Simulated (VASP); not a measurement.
# Sn2GeO3 (P1) in VASP: single point with PBE

Aim: the single point of Sn2GeO3 with PBE.

All numbers are computed with VASP 6.6.1; they aren't measurements. Logs are shortened: lines on timing, memory, paths and dates and some standing lists are left out, and cuts for length are marked.

## Step 1: The cell of the first run

The typed cell holds 12 atoms: a = 4.165 Å, b = 3.516 Å, c = 14.872 Å, α = 89.99°, β = 90.04°, γ = 90.00°.

## Step 2: Single point, PBE

Input file INCAR:

```
PREC = Accurate ; ENCUT = 520
EDIFF = 1E-7 ; ISMEAR = 0
SIGMA = 0.1 ; LREAL = F
LASPH = T ; NELM = 60
ALGO = Normal ; ISIF = 2
LWAVE = F ; LCHARG = F
GGA = PE ; NBANDS = 72
```

Input file KPOINTS:

```
Automatic mesh
0
Gamma
  4 4 1
```

Input file POSCAR:

```
Sn2GeO3
1.0
    4.1651156308      0.0014755161      0.0001879387
   -0.0012436938      3.5155370780      0.0010243342
   -0.0119784374     -0.0004844873     14.8716337264
Sn Ge O
4 2 6
Direct
   -0.0071280667      0.4998734028      0.9024822709
   -0.0078723538      0.4999483621      0.2539882222
    0.4924750419      0.0001333432      0.0975220770
    0.4916924037      0.0000794077      0.7460263929
    0.0720082316      0.4998835429      0.5675017090
    0.5716944869     -0.0000108954      0.4324884587
    0.4926363459      0.4999847735      0.8350908383
    0.4929895476      0.5000237073      0.1863903547
    0.4579169298      0.5000362254      0.4992487034
   -0.0070542774     -0.0000182505      0.8135981475
   -0.0073027469      0.0000373889      0.1649101914
   -0.0420555426      0.0000289918      0.5007526341
```

Potentials or basis: VASP PAW PBE potentials, release 64 (Sn_d, Ge_d, O).

Command:

```
> cat potpaw_PBE.64/Sn_d/POTCAR potpaw_PBE.64/Ge_d/POTCAR potpaw_PBE.64/O/POTCAR > POTCAR
> mpirun -np 1 vasp_std > vasp.out
```

OUTCAR:

```text
PREC = Accurate
   ENCUT = 520
   EDIFF = 1E-7
   ISMEAR = 0
   LREAL = F
   LASPH = T
   NELM = 60
   ISIF = 2
   GGA = PE

 ion  position               nearest neighbor table
   1  0.993  0.500  0.902-  10 2.20  10 2.20   7 2.31   7 2.31   4 3.58   4 3.58   4 3.59   4 3.59

   2  0.992  0.500  0.254-  11 2.20  11 2.20   8 2.31   8 2.32   3 3.58   3 3.58   3 3.59   3 3.59

   3  0.492  0.000  0.098-   8 2.20   8 2.20  11 2.31  11 2.31   2 3.58   2 3.58   2 3.59   2 3.59

   4  0.492  0.000  0.746-   7 2.20   7 2.20  10 2.31  10 2.32   1 3.58   1 3.58   1 3.59   1 3.59

   5  0.072  0.500  0.568-   9 1.90  12 2.07  12 2.07
   6  0.572  1.000  0.432-  12 1.90   9 2.07   9 2.07
   7  0.493  0.500  0.835-   4 2.20   4 2.20   1 2.31   1 2.31
   8  0.493  0.500  0.186-   3 2.20   3 2.20   2 2.31   2 2.32
   9  0.458  0.500  0.499-   5 1.90   6 2.07   6 2.07
  10  0.993  1.000  0.814-   1 2.20   1 2.20   4 2.31   4 2.32
  11  0.993  0.000  0.165-   2 2.20   2 2.20   3 2.31   3 2.31
  12  0.958  0.000  0.501-   6 1.90   5 2.07   5 2.07

  LATTYP: Found a triclinic cell.
 ALAT       =     5.4504292842
 B/A-ratio  =     0.6450019373
 C/A-ratio  =     2.7285261000
 COS(alpha) =     0.0002590803
 COS(beta)  =     0.0007481484
 COS(gamma) =     0.6450015565

  Lattice vectors:

 A1 = (   4.1663593246,  -3.5140615619,  -0.0008363955)
 A2 = (   0.0012436938,  -3.5155370780,  -0.0010243342)
 A3 = (   0.0119784374,   0.0004844873, -14.8716337264)

Analysis of symmetry for initial positions (statically):
=====================================================================
 Subroutine PRICEL returns:
 Original cell was already a primitive cell.

 Routine SETGRP: Setting up the symmetry group for a
 triclinic supercell.

 Subroutine GETGRP returns: Found  1 space group operations
 (whereof  1 operations were pure point group operations)
 out of a pool of  2 trial point group operations.

The static configuration has the point symmetry C_1 .

Analysis of symmetry for dynamics (positions and initial velocities):
=====================================================================
 Subroutine PRICEL returns:
 Original cell was already a primitive cell.

 Routine SETGRP: Setting up the symmetry group for a
 triclinic supercell.

 Subroutine GETGRP returns: Found  1 space group operations
 (whereof  1 operations were pure point group operations)
 out of a pool of  2 trial point group operations.

The dynamic configuration has the point symmetry C_1 .

 Subroutine INISYM returns: Found  1 space group operations
 (whereof  1 operations are pure point group operations),
 and found     1 'primitive' translations

----------------------------------------------------------------------------------------

                                     Primitive cell

  volume of cell :     217.7597

  direct lattice vectors                    reciprocal lattice vectors
     4.165115631  0.001475516  0.000187939     0.240089334  0.000084880  0.000193384
    -0.001243694  3.515537078  0.001024334    -0.000100769  0.284451520  0.000009186
    -0.011978437 -0.000484487 14.871633726    -0.000003027 -0.000019594  0.067242105

  length of vectors
     4.165115896  3.515537447 14.871638558     0.240089427  0.284451538  0.067242108

  position of ions in fractional coordinates (direct lattice)
     0.992871933  0.499873403  0.902482271
     0.992127646  0.499948362  0.253988222
     0.492475042  0.000133343  0.097522077
     0.491692404  0.000079408  0.746026393
     0.072008232  0.499883543  0.567501709
     0.571694487  0.999989105  0.432488459
     0.492636346  0.499984774  0.835090838
     0.492989548  0.500023707  0.186390355
     0.457916930  0.500036225  0.499248703
     0.992945723  0.999981750  0.813598148
     0.992697253  0.000037389  0.164910191
     0.957944457  0.000028992  0.500752634

  ion indices of the primitive-cell ions
   primitive index   ion index
                 1           1
                 2           2
                 3           3
                 4           4
                 5           5
                 6           6
                 7           7
                 8           8
                 9           9
                10          10
                11          11
                12          12

----------------------------------------------------------------------------------------

 KPOINTS: Automatic mesh

Automatic generation of k-mesh.
 Grid dimensions read from file:
 generate k-points for:    4    4    1

 Generating k-lattice:

  Cartesian coordinates                     Fractional coordinates (reciprocal lattice)
     0.060022334  0.000021220  0.000048346     0.250000000 -0.000000000 -0.000000000
    -0.000025192  0.071112880  0.000002296    -0.000000000  0.250000000  0.000000000
    -0.000003027 -0.000019594  0.067242105     0.000000000 -0.000000000  1.000000000

  Length of vectors
     0.060022357  0.071112884  0.067242108

  Shift w.r.t. Gamma in fractional coordinates (k-lattice)
     0.000000000  0.000000000  0.000000000

 Subroutine IBZKPT returns following result:
 ===========================================

 Found     10 irreducible k-points:

 Following reciprocal coordinates:
            Coordinates               Weight
  0.000000  0.000000  0.000000      1.000000
  0.250000 -0.000000  0.000000      2.000000
  0.500000 -0.000000  0.000000      1.000000
  0.000000  0.250000  0.000000      2.000000
  0.250000  0.250000  0.000000      2.000000
  0.500000  0.250000  0.000000      2.000000
 -0.250000  0.250000 -0.000000      2.000000
  0.000000  0.500000  0.000000      1.000000
  0.250000  0.500000  0.000000      2.000000
  0.500000  0.500000  0.000000      1.000000
   k-points           NKPTS =     10   k-points in BZ     NKDIM =     10   number of bands    NBANDS=     72
   number of dos      NEDOS =    301   number of ions     NIONS =     12
   total plane-waves  NPLWV = 100352
   dimension x,y,z NGX =    32 NGY =   28 NGZ =  112
   dimension x,y,z NGXF=    64 NGYF=   56 NGZF=  224
   ions per type =               4   2   6
   NGX,Y,Z   is equivalent  to a cutoff of  12.77, 13.24, 12.52 a.u.
   NGXF,Y,Z  is equivalent  to a cutoff of  25.54, 26.48, 25.04 a.u.
 SYSTEM =  unknown system
   PREC   = accura    normal or accurate (medium, high low for compatibility)
   ISTART =      0    job   : 0-new  1-cont  2-samecut
   ICHARG =      2    charge: 1-file 2-atom 10-const
   ISPIN  =      1    spin polarized calculation?
   LNONCOLLINEAR =      F non collinear calculations
   LSORBIT =      F    spin-orbit coupling
   LASPH  =      T    aspherical Exc in radial PAW
   ENCUT  =  520.0 eV  38.22 Ry    6.18 a.u.   7.74  6.54 27.65*2*pi/ulx,y,z
   NELM   =     60;   NELMIN=  2; NELMDL= -5     # of ELM steps
   EDIFF  = 0.1E-06   stopping-criterion for ELM
   LREAL  =      F    real-space projection
   EDIFFG = 0.1E-05   stopping-criterion for IOM
   NSW    =      0    number of steps for IOM
   IBRION =     -1    ionic relax: 0-MD 1-quasi-New 2-CG
   NFREE  =      0    steps in history (QN), initial steepest desc. (CG)
   ISIF   =      2    stress and relaxation
   ISYM   =      2    0-nonsym 1-usesym 2-fastsym
   POTIM  = 0.5000    time-step for ionic-motion
   TEBEG  =    0.0;   TEEND  =   0.0 temperature during run
   PSTRESS=    0.0 pullay stress
   NELECT =     120.0000    total number of electrons
   NUPDOWN=      -1.0000    fix difference up-down
   EMIN   =  10.00;   EMAX   =-10.00  energy-range for DOS
   EFERMI =   0.00;   METHOD = LEGACY
   ISMEAR =     0;   SIGMA  =   0.10  broadening in eV -4-tet -1-fermi 0-gaus
   EFERMI_NEDOS =   21; number of points for ismear=-14 and -15
   IALGO  =     38    algorithm
   IMIX   =      4    mixing-type and parameters
     AMIX     =   0.40;   BMIX     =  1.00
     AMIX_MAG =   1.60;   BMIX_MAG =  1.00
  volume/ion in A,a.u.               =      18.15       122.46
  Fermi-wavevector in a.u.,A,eV,Ry     =   1.342176  2.536345 24.510024  1.801436
  Thomas-Fermi vector in A             =   2.470351
   LORBIT       =      0    0 simple, 1 ext, 2 COOP (PROOUT), +10 PAW based schemes
   GGA     = PE    functional components
   LHFCALC =     F    Hartree Fock is set to
   AEXX    =    0.0000 exact exchange contribution
   IVDW    =     0    specifies the selected vdW correction
   LEPSILON=     F    determine dielectric tensor
   LRPA    =     F    only Hartree local field effects (RPA)
 non-spin polarized calculation
 Gauss-broadening in eV      SIGMA  =   0.10
  energy-cutoff  :      520.00
  volume of cell :      217.76
 maximum number of plane-waves:      5891
 NGX is ok and might be reduce to    32
   NGX = 15   NGY = 13   NGZ = 55

 number of electron     119.9999976 magnetization

 Free energy of the ion-electron system (eV)
  ---------------------------------------------------
  ext. energy  EPLUGINS =         0.00000000
  ---------------------------------------------------
  free energy    TOTEN  =       -68.63740716 eV

  energy without entropy =      -68.63740716  energy(sigma->0) =      -68.63740716

 E-fermi :   5.6612     XC(G=0):  -9.8083

 val. band max:        5.2108690375   @ k =   0.0000   0.2500   0.0000
 cond. band min:       6.1704783825   @ k =   0.5000   0.5000   0.0000
 fundamental gap:      0.9596093450
 Fermi energy:         5.6612297902

 k-point     1 :       0.0000    0.0000    0.0000
  band No.  band energies     occupation
      1     -19.4711      2.00000
      2     -19.3819      2.00000
      3     -19.3807      2.00000
      4     -19.3713      2.00000
      5     -19.3668      2.00000
      6     -19.3237      2.00000
[... 64 lines left out ...]
     71      10.3162      0.00000
     72      10.4954      0.00000
[... 673 lines left out ...]
     71      10.5241      0.00000
     72      10.5264      0.00000

------------------------ aborting loop because EDIFF is reached ----------------------------------------

  FORCE on cell =-STRESS in cart. coord.  units (eV):
  Direction    XX          YY          ZZ          XY          YZ          ZX
  --------------------------------------------------------------------------------------
  -------------------------------------------------------------------------------------
  Total        0.4039699      0.0960930      0.3643063     -0.0016256     -0.0050331      0.0121422
  in kB        2.9722280      0.7070086      2.6804007     -0.0119606     -0.0370313      0.0893366
  external PRESSURE =       2.1198791 kB  Pullay stress =       0.0000000 kB

 VOLUME and BASIS-vectors are now :
 -----------------------------------------------------------------------------
  energy-cutoff  :      520.00
  volume of cell :      217.76
      direct lattice vectors                 reciprocal lattice vectors
     4.165115631  0.001475516  0.000187939     0.240089334  0.000084880  0.000193384
    -0.001243694  3.515537078  0.001024334    -0.000100769  0.284451520  0.000009186
    -0.011978437 -0.000484487 14.871633726    -0.000003027 -0.000019594  0.067242105

 POSITION                                       TOTAL-FORCE (eV/Angst)
 -----------------------------------------------------------------------------------
      4.12399      1.75835     13.42208        -0.000223      0.000521      0.076016
      4.12866      1.75893      3.77792        -0.001156      0.000031      0.067888
      2.05005      0.00115      1.45041         0.000451     -0.000428     -0.076795
      2.03902      0.00064     11.09472        -0.001174     -0.000214     -0.070586
      0.29250      1.75719      8.44020        -0.011212      0.000524      0.071837
      2.37475      3.51613      6.43294        -0.011349      0.000875     -0.069539
      2.04126      1.75804     12.41977        -0.001117     -0.000647      0.026254
      2.05050      1.75849      2.77253         0.002340     -0.000196      0.026566
      1.90067      1.75833      7.42524         0.013173     -0.000947      0.002952
      4.12474      3.51654     12.10074         0.001217      0.000426     -0.024670
      4.13272      0.00152      2.45267        -0.002691      0.000505     -0.024756
      3.98395      0.00127      7.44719         0.011742     -0.000449     -0.005167
 -----------------------------------------------------------------------------------
    total drift:                                0.001149     -0.000032     -0.000039

  FREE ENERGIE OF THE ION-ELECTRON SYSTEM (eV)
  ---------------------------------------------------
  free  energy   TOTEN  =       -68.6374071601 eV

  energy  without entropy=      -68.6374071601  energy(sigma->0) =      -68.63740716
```

It took 5.3 min on 1 thread of AMD EPYC, shared host; peak memory 0.33 GiB.

Results:

```yaml
Free_energy: -68.6374 eV
Pressure: 0.2 GPa
Largest_force: 0.077 eV/Å
Band_gap_on_the_k_mesh: 0.96 eV (least direct gap 1.75 eV)
```

Forces in eV/Å, atoms in the order of the input:
```
Sn   0.000  0.001  0.076
Sn  -0.001  0.000  0.068
Sn   0.000  0.000 -0.077
Sn  -0.001  0.000 -0.071
Ge  -0.011  0.001  0.072
Ge  -0.011  0.001 -0.070
O   -0.001 -0.001  0.026
O    0.002  0.000  0.027
O    0.013 -0.001  0.003
O    0.001  0.000 -0.025
O   -0.003  0.001 -0.025
O    0.012  0.000 -0.005
```

Stress tensor (GPa, compression positive):
```
0.30 0.00 0.01
0.00 0.07 0.00
0.01 0.00 0.27
```

Levels at points of the mesh, in eV from the valence-band top:
```tsv
k point	band 56	band 57	band 58	band 59	band 60	band 61	band 62	band 63	band 64	band 65
(0.00, 0.00, 0.00)	-2.55	-2.15	-1.03	-0.92	-0.30	1.45	2.06	2.31	3.04	3.12
(0.50, 0.00, 0.00)	-2.43	-1.80	-1.80	-1.34	-1.34	2.45	2.45	2.81	2.81	3.58
(0.00, 0.50, 0.00)	-1.87	-1.46	-1.46	-1.31	-1.31	2.50	2.50	2.60	2.60	3.16
(0.50, 0.50, 0.00)	-2.06	-1.60	-1.60	-1.36	-1.36	0.96	0.96	1.93	1.93	2.37
```

Caveat: the k points lie up to 0.45 Å⁻¹ apart; spin-orbit coupling is left out, which moves the levels of the heavy elements; an odd mesh through Γ misses points on the zone boundary, where band edges can lie.
